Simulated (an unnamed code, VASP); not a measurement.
## One calculation of Cu, two programs

```
CELL_PARAMETERS angstrom
2.55899 0.00000 0.00000
-1.27950 2.21615 0.00000
0.00000 0.00000 4.22115
ATOMIC_POSITIONS crystal
Cu 0.33333 0.66667 0.25000
Cu 0.66667 0.33333 0.75000
```

Alike in both runs: functional PBE; k mesh 19 × 19 × 11; occupations fermi-dirac, width 0.08 eV; no spin polarisation.

The unnamed code relaxed the structure, and its values are those at the end. VASP's run is a single point on that final structure, the one shown.

|  | VASP | unnamed code |
| --- | --- | --- |
| version | VASP 6.6.1 | unnamed code |
| potentials or method | VASP PAW PBE potentials, release 64 (Cu) | PAW with the unnamed code's default frozen-core files, scalar-relativistic |
| plane-wave cutoff (eV) | 520 | 420 |
| valence electrons in the cell | 22 | 38 |

VASP gave:

| Item | Value |
| --- | --- |
| pressure (GPa) | 0.6 |

Question: Estimate the unnamed code's values.

Answer: Pressure (GPa): 0.0.

VASP's potentials hold 22 valence electrons a cell and the unnamed code's 38, so a difference there can come from the potentials and not from the codes.

How long it took:

|  | unnamed code | VASP |
| --- | --- | --- |
| wall time | 6.5 s | not given |
| run on | 2 threads | 1 core |
| processor | AMD EPYC 9R45 (Zen 5) | Intel Xeon 6975P-C (Granite Rapids) |
| launch command | `dft run input.yaml --threads 2 --pin off --max-ram 4096MiB --backend cpu --events-out ev --progress --plain --runs-dir out` | `mpirun -np 1 vasp_std > vasp.out` |

Each time is that of a single run on a shared host, so it is rough. The unnamed code's time covers its whole relaxation, of 6 steps. The unnamed code was a development build.
